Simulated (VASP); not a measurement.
Write the native input for VASP 6.6.1 that does the following.

| Item | Value |
| --- | --- |
| Task | single point |
| Functional | PBEsol |
| Potentials or basis | VASP PAW PBE potentials, release 64 (Ti_sv, S, Pd) |
| Cutoff | 400 eV |
| k mesh | 4 × 4 × 1 |
| Occupations | gaussian, width 0.15 eV |
| Spin | no spin polarisation |
| Dipole correction | no |
| Further INCAR settings | ALGO = Normal; EDIFF = 1e-06; NBANDS = 65; NELMDL = -8 |

The structure of Ti4PdS8 lies in POSCAR:

```
Ti4PdS8
1.0
    6.8200000000      0.0000000000      0.0000000000
   -3.4100000000      5.9062930000      0.0000000000
    0.0000000000      0.0000000000     14.9000000000
Ti S Pd
4 8 1
Direct
    0.0074360151      0.0119897104      0.1688031274
    0.0075768131      0.5122454995      0.1688062484
    0.5075805504      0.0121618010      0.1628861913
    0.5076521123      0.5121282643      0.1688092819
    0.3325555779      0.1871510244      0.2659807631
    0.1742216708      0.3454547296      0.0753985645
    0.3325080908      0.6620770107      0.2659897538
    0.1755980821      0.8461364132      0.0748650190
    0.8575784754      0.1871077252      0.2659787206
    0.6735205058      0.3440723865      0.0748648189
    0.8408892592      0.6787904570      0.2620766748
    0.6735364074      0.8461504296      0.0748660860
    0.5075552397      0.0121220486      0.3357754503
```

These files were run (other wordings do the same):

INCAR

```
SYSTEM = Ti4PdS8
  ALGO = Normal
  EDIFF = 1E-6
  ENCUT = 400
  GGA = PS
  GGA_COMPAT = .FALSE.
  ISIF = 2
  ISMEAR = 0
  LASPH = .TRUE.
  LCHARG = .FALSE.
  LREAL = .FALSE.
  LWAVE = .FALSE.
  NBANDS = 65
  NELM = 120
  NELMDL = -8
  PREC = Accurate
  SIGMA = 0.15
```

KPOINTS

```
k-points
0
G
  4 4 1
  0 0 0
```

Potentials or basis: VASP PAW PBE potentials, release 64 (Ti_sv, S, Pd).

Launch:

```bash
$ cat potpaw_PBE.64/Ti_sv/POTCAR potpaw_PBE.64/S/POTCAR potpaw_PBE.64/Pd/POTCAR > POTCAR
$ mpirun -np 1 vasp_std > vasp.out
```

It gave:

```
Largest force          : 0.027 eV/Å
Band gap on the k mesh : 0.10 eV
```

Caveat: there is no dipole correction, which matters where the two faces differ; the PAW data sets were made with another functional, which shifts forces and pressure a little.

Run time: 18 min on 1 thread of Oxide Virtual Turin-like Processor, with other jobs on the host, peak memory 0.56 GiB.
